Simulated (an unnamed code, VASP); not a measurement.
**S: VASP beside the unnamed code**

```
S
1.0
     3.31875   -2.10624    0.00000
     3.31875    2.10624    0.00000
    -2.41396    0.00000    4.60434
S
2
Direct
  0.06400 0.06400 0.15300
  0.93600 0.93600 0.84700
```

Alike in both runs: task relaxation of cell and atoms; functional PBE; k mesh 6 × 6 × 4; occupations gaussian, width 0.1 eV; no spin polarisation.

|  | VASP | unnamed code |
| --- | --- | --- |
| version | VASP 6.6.1 | unnamed code |
| potentials or method | VASP PAW PBE potentials, release 64 (S), cutoff 600 eV | scalar-relativistic, plane waves, PAW |
| valence electrons in the cell | 12 | 12 |

VASP gave:

```
gap on the k mesh at the Fermi level, each at its own relaxed structure (eV) : 0.24
relaxed volume (Å³/atom)                                                     : 46.73
relaxed cell length with the largest relative difference (Å)                 : 5.171
```

Problem. Which values does the unnamed code return?

Solution. gap on the k mesh at the Fermi level, each at its own relaxed structure (eV): 1.05; relaxed volume (Å³/atom): 25.07; relaxed cell length with the largest relative difference (Å): 3.064.

One of these differences is far larger than is usual between the two programs; its cause wasn't traced.

Noted on VASP's run: the volume moved by over 15 %.
